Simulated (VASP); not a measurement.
# TaH (Cmme) in VASP: single point with PBE

Aim: the single point of TaH with PBE.

All numbers are computed with VASP 6.6.1; they aren't measurements. Logs are shortened: lines on timing, memory, paths and dates and some standing lists are left out, and cuts for length are marked.

## 1. The cell of the first run

It takes space group Cmme (No. 67, orthorhombic). The conventional cell has a = 3.710 Å, b = 4.977 Å, c = 4.958 Å, α = 90.00°, β = 90.00°, γ = 90.00°. Within 2.5 Å of Ta (site symmetry mm2) lie 4 H at 1.91 Å. Within 2.5 Å of H (site symmetry 222) lie 4 H at 1.86 to 2.49 Å and 4 Ta at 1.91 Å.

## 2. Single point, PBE (Nb replaced by Ta, lengths x 1.018, strained)

INCAR reads:

```
SYSTEM = TaH
ALGO = Normal
EDIFF = 1E-6
ENCUT = 520
GGA = PE
ISIF = 2
ISMEAR = 0
LASPH = .TRUE.
LCHARG = .TRUE.
LELF = .TRUE.
LREAL = .FALSE.
LVHAR = .TRUE.
LWAVE = .FALSE.
NBANDS = 20
NELM = 100
PREC = Accurate
SIGMA = 0.1
```

KPOINTS reads:

```
k-points
0
G
  14 14 8
  0 0 0
```

POSCAR reads:

```
TaH
1.0
    1.8552089604     -2.4883483658      0.0000000000
    1.8552089604      2.4883483658      0.0000000000
    0.0000000000      0.0000000000      4.9579984820
Ta H
2 2
Direct
    0.7500000000      0.2500000000      0.2246836102
    0.2500000000      0.7500000000      0.7753163898
    0.2500000000      0.2500000000      0.0000000000
    0.7500000000      0.7500000000      0.0000000000
```

Potentials or basis: VASP PAW PBE potentials, release 64 (Ta_pv, H).

Run with:

```bash
cat potpaw_PBE.64/Ta_pv/POTCAR potpaw_PBE.64/H/POTCAR > POTCAR
mpirun -np 1 vasp_std > vasp.out
```

OUTCAR:

```text
SYSTEM = TaH
   EDIFF = 1E-6
   ENCUT = 520
   GGA = PE
   ISIF = 2
   ISMEAR = 0
   LASPH = .TRUE.
   LREAL = .FALSE.
   NELM = 100
   PREC = Accurate

 ion  position               nearest neighbor table
   1  0.750  0.250  0.225-   3 1.91   4 1.91   4 1.91   3 1.91   2 2.90   2 2.90   2 3.30   2 3.30
                             2 3.34   2 3.34
   2  0.250  0.750  0.775-   3 1.91   4 1.91   3 1.91   4 1.91   1 2.90   1 2.90   1 3.30   1 3.30
                             1 3.34   1 3.34
   3  0.250  0.250  0.000-   1 1.91   2 1.91   2 1.91   1 1.91
   4  0.750  0.750  0.000-   1 1.91   2 1.91   1 1.91   2 1.91

  LATTYP: Found a base centered orthorhombic cell.
 ALAT       =     3.7104179208
 B/A-ratio  =     1.3412765995
 C/A-ratio  =     1.3362372077

  Lattice vectors:

 A1 = (   1.8552089604,  -2.4883483658,   0.0000000000)
 A2 = (   1.8552089604,   2.4883483658,   0.0000000000)
 A3 = (   0.0000000000,   0.0000000000,   4.9579984820)

Analysis of symmetry for initial positions (statically):
=====================================================================
 Subroutine PRICEL returns:
 Original cell was already a primitive cell.

 Routine SETGRP: Setting up the symmetry group for a
 base centered orthorhombic supercell.

 Subroutine GETGRP returns: Found  8 space group operations
 (whereof  4 operations were pure point group operations)
 out of a pool of  8 trial point group operations.

The static configuration has the point symmetry C_2h.
 The point group associated with its full space group is D_2h.

Analysis of symmetry for dynamics (positions and initial velocities):
=====================================================================
 Subroutine PRICEL returns:
 Original cell was already a primitive cell.

 Routine SETGRP: Setting up the symmetry group for a
 base centered orthorhombic supercell.

 Subroutine GETGRP returns: Found  8 space group operations
 (whereof  4 operations were pure point group operations)
 out of a pool of  8 trial point group operations.

The dynamic configuration has the point symmetry C_2h.
 The point group associated with its full space group is D_2h.

 Subroutine INISYM returns: Found  8 space group operations
 (whereof  4 operations are pure point group operations),
 and found     1 'primitive' translations

----------------------------------------------------------------------------------------

                                     Primitive cell

  volume of cell :      45.7763

  direct lattice vectors                    reciprocal lattice vectors
     1.855208960 -2.488348366  0.000000000     0.269511419 -0.200936495  0.000000000
     1.855208960  2.488348366  0.000000000     0.269511419  0.200936495  0.000000000
     0.000000000  0.000000000  4.957998482     0.000000000  0.000000000  0.201694293

  length of vectors
     3.103816663  3.103816663  4.957998482     0.336172397  0.336172397  0.201694293

  position of ions in fractional coordinates (direct lattice)
     0.750000000  0.250000000  0.224683610
     0.250000000  0.750000000  0.775316390
     0.250000000  0.250000000  0.000000000
     0.750000000  0.750000000  0.000000000

  ion indices of the primitive-cell ions
   primitive index   ion index
                 1           1
                 2           2
                 3           3
                 4           4

----------------------------------------------------------------------------------------

 KPOINTS: k-points

Automatic generation of k-mesh.
 Grid dimensions read from file:
 generate k-points for:   14   14    8

 Generating k-lattice:

  Cartesian coordinates                     Fractional coordinates (reciprocal lattice)
     0.019250816 -0.014352607  0.000000000     0.071428571 -0.000000000  0.000000000
     0.019250816  0.014352607  0.000000000    -0.000000000  0.071428571  0.000000000
     0.000000000  0.000000000  0.025211787     0.000000000  0.000000000  0.125000000

  Length of vectors
     0.024012314  0.024012314  0.025211787

  Shift w.r.t. Gamma in fractional coordinates (k-lattice)
     0.000000000  0.000000000  0.000000000

 Subroutine IBZKPT returns following result:
 ===========================================

 Found    285 irreducible k-points:

 Following reciprocal coordinates:
            Coordinates               Weight
  0.000000  0.000000  0.000000      1.000000
  0.071429  0.000000  0.000000      4.000000
  0.142857  0.000000  0.000000      4.000000
  0.214286  0.000000  0.000000      4.000000
  0.285714  0.000000  0.000000      4.000000
  0.357143  0.000000  0.000000      4.000000
[... 16 lines left out ...]
  0.214286  0.142857  0.000000      4.000000
  0.285714  0.142857  0.000000      4.000000
 [... further k-points ...]
   k-points           NKPTS =    285   k-points in BZ     NKDIM =    285   number of bands    NBANDS=     20
   number of dos      NEDOS =    301   number of ions     NIONS =      4
   total plane-waves  NPLWV =  23040
   dimension x,y,z NGX =    24 NGY =   24 NGZ =   40
   dimension x,y,z NGXF=    48 NGYF=   48 NGZF=   80
   ions per type =               2   2
   NGX,Y,Z   is equivalent  to a cutoff of  12.85, 12.85, 13.41 a.u.
   NGXF,Y,Z  is equivalent  to a cutoff of  25.71, 25.71, 26.82 a.u.
 SYSTEM =  TaH
   PREC   = accura    normal or accurate (medium, high low for compatibility)
   ISTART =      0    job   : 0-new  1-cont  2-samecut
   ICHARG =      2    charge: 1-file 2-atom 10-const
   ISPIN  =      1    spin polarized calculation?
   LNONCOLLINEAR =      F non collinear calculations
   LSORBIT =      F    spin-orbit coupling
   LASPH  =      T    aspherical Exc in radial PAW
   ENCUT  =  520.0 eV  38.22 Ry    6.18 a.u.   5.77  5.77  9.22*2*pi/ulx,y,z
   NELM   =    100;   NELMIN=  2; NELMDL= -5     # of ELM steps
   EDIFF  = 0.1E-05   stopping-criterion for ELM
   LREAL  =      F    real-space projection
   EDIFFG = 0.1E-04   stopping-criterion for IOM
   NSW    =      0    number of steps for IOM
   IBRION =     -1    ionic relax: 0-MD 1-quasi-New 2-CG
   NFREE  =      0    steps in history (QN), initial steepest desc. (CG)
   ISIF   =      2    stress and relaxation
   ISYM   =      2    0-nonsym 1-usesym 2-fastsym
   POTIM  = 0.5000    time-step for ionic-motion
   TEBEG  =    0.0;   TEEND  =   0.0 temperature during run
   PSTRESS=    0.0 pullay stress
   NELECT =      24.0000    total number of electrons
   NUPDOWN=      -1.0000    fix difference up-down
   EMIN   =  10.00;   EMAX   =-10.00  energy-range for DOS
   EFERMI =   0.00;   METHOD = LEGACY
   ISMEAR =     0;   SIGMA  =   0.10  broadening in eV -4-tet -1-fermi 0-gaus
   EFERMI_NEDOS =   21; number of points for ismear=-14 and -15
   IALGO  =     38    algorithm
   IMIX   =      4    mixing-type and parameters
     AMIX     =   0.40;   BMIX     =  1.00
     AMIX_MAG =   1.60;   BMIX_MAG =  1.00
  volume/ion in A,a.u.               =      11.44        77.23
  Fermi-wavevector in a.u.,A,eV,Ry     =   1.320075  2.494579 23.709468  1.742597
  Thomas-Fermi vector in A             =   2.449927
   LORBIT       =      0    0 simple, 1 ext, 2 COOP (PROOUT), +10 PAW based schemes
   GGA     = PE    functional components
   LHFCALC =     F    Hartree Fock is set to
   AEXX    =    0.0000 exact exchange contribution
   IVDW    =     0    specifies the selected vdW correction
   LEPSILON=     F    determine dielectric tensor
   LRPA    =     F    only Hartree local field effects (RPA)
 non-spin polarized calculation
 Gauss-broadening in eV      SIGMA  =   0.10
  energy-cutoff  :      520.00
  volume of cell :       45.78
 maximum number of plane-waves:      1254
   NGX = 11   NGY = 11   NGZ = 19

 number of electron      23.9999998 magnetization

 Free energy of the ion-electron system (eV)
  ---------------------------------------------------
  ext. energy  EPLUGINS =         0.00000000
  ---------------------------------------------------
  free energy    TOTEN  =       -29.82168992 eV

  energy without entropy =      -29.81500324  energy(sigma->0) =      -29.81834658

 E-fermi :   5.1739     XC(G=0): -11.8284

 val. band max:        5.1714928466   @ k =  -0.3571   0.2857   0.3750
 cond. band min:       5.1829125827   @ k =   0.4286   0.2857   0.1250
 fundamental gap:      0.0114197361
 Fermi energy:         5.1738903442

 k-point     1 :       0.0000    0.0000    0.0000
  band No.  band energies     occupation
      1     -30.1577      2.00000
      2     -29.7226      2.00000
      3     -29.5686      2.00000
      4     -29.5461      2.00000
      5     -29.4805      2.00000
      6     -29.4390      2.00000
[... 12 lines left out ...]
     19      10.8623      0.00000
     20      12.3830      0.00000

 k-point     2 :       0.0714    0.0000    0.0000
  band No.  band energies     occupation
      1     -30.1499      2.00000
      2     -29.7331      2.00000
      3     -29.5800      2.00000
      4     -29.5588      2.00000
      5     -29.4813      2.00000
      6     -29.4482      2.00000
[... 12 lines left out ...]
     19      11.1281      0.00000
     20      12.2469      0.00000

 k-point     3 :       0.1429    0.0000    0.0000
  band No.  band energies     occupation
      1     -30.1280      2.00000
      2     -29.7699      2.00000
      3     -29.6020      2.00000
      4     -29.6011      2.00000
      5     -29.4865      2.00000
      6     -29.4664      2.00000
[... 12 lines left out ...]
     19      11.6832      0.00000
     20      11.9228      0.00000

 k-point     4 :       0.2143    0.0000    0.0000
  band No.  band energies     occupation
      1     -30.0972      2.00000
      2     -29.8354      2.00000
      3     -29.6682      2.00000
      4     -29.6193      2.00000
      5     -29.4979      2.00000
      6     -29.4821      2.00000
[... 429 lines left out ...]
 k-point    23 :       0.2143    0.1429    0.0000
  band No.  band energies     occupation
      1     -30.0460      2.00000
      2     -29.8456      2.00000
      3     -29.7278      2.00000
      4     -29.6585      2.00000
      5     -29.5628      2.00000
      6     -29.5213      2.00000
[... 12 lines left out ...]
     19      11.7825      0.00000
     20      13.4478      0.00000

 k-point    24 :       0.2857    0.1429    0.0000
  band No.  band energies     occupation
      1     -30.0228      2.00000
      2     -29.9195      2.00000
      3     -29.7478      2.00000
      4     -29.7121      2.00000
      5     -29.5690      2.00000
      6     -29.5410      2.00000
[... 12 lines left out ...]
     19      12.3631      0.00000
     20      12.9578      0.00000

 [... further k-points ...]

------------------------ aborting loop because EDIFF is reached ----------------------------------------

  FORCE on cell =-STRESS in cart. coord.  units (eV):
  Direction    XX          YY          ZZ          XY          YZ          ZX
  --------------------------------------------------------------------------------------
  -------------------------------------------------------------------------------------
  Total       -2.0198899     -0.6905666     -2.2474691      0.0000000      0.0000000      0.0000000
  in kB      -70.6964955    -24.1699485    -78.6618068      0.0000000      0.0000000      0.0000000
  external PRESSURE =     -57.8427502 kB  Pullay stress =       0.0000000 kB

 VOLUME and BASIS-vectors are now :
 -----------------------------------------------------------------------------
  energy-cutoff  :      520.00
  volume of cell :       45.78
      direct lattice vectors                 reciprocal lattice vectors
     1.855208960 -2.488348366  0.000000000     0.269511419 -0.200936495  0.000000000
     1.855208960  2.488348366  0.000000000     0.269511419  0.200936495  0.000000000
     0.000000000  0.000000000  4.957998482     0.000000000  0.000000000  0.201694293

 POSITION                                       TOTAL-FORCE (eV/Angst)
 -----------------------------------------------------------------------------------
      1.85521     -1.24417      1.11398         0.000000      0.000000      3.775841
      1.85521      1.24417      3.84402        -0.000000      0.000000     -3.775841
      0.92760      0.00000      0.00000         0.000000     -0.000000     -0.000000
      2.78281      0.00000      0.00000         0.000000      0.000000     -0.000000
 -----------------------------------------------------------------------------------
    total drift:                               -0.000000     -0.000000     -0.000000

  FREE ENERGIE OF THE ION-ELECTRON SYSTEM (eV)
  ---------------------------------------------------
  free  energy   TOTEN  =       -29.8216899198 eV

  energy  without entropy=      -29.8150032390  energy(sigma->0) =      -29.81834658
```

Wall time 1.8 min (1 thread of Intel Xeon Platinum 8488C (Sapphire Rapids), shared host); peak memory 0.33 GiB.

What came out:

```
Free energy            : -29.8217 eV
Pressure               : -5.8 GPa
Largest force          : 3.776 eV/Å
Band gap on the k mesh : zero (bands 12 and 13 overlap by 2.62 eV)
```

Forces on the atoms (eV/Å):
```
Ta   0.000  0.000  3.776
Ta   0.000  0.000 -3.776
H    0.000  0.000  0.000
H    0.000  0.000  0.000
```

Stress tensor (GPa, compression positive):
```
-7.07  0.00  0.00
 0.00 -2.42  0.00
 0.00  0.00 -7.87
```

Caveat: the cell differs from its parent crystal (Nb replaced by Ta, lengths x 1.018, strained); the stress differs along the axes, from -8 to -2 GPa; spin-orbit coupling is left out, which moves the levels of the heavy elements; forces of over 1 eV/Å act on the atoms, so gaps and moduli don't describe the material at rest.
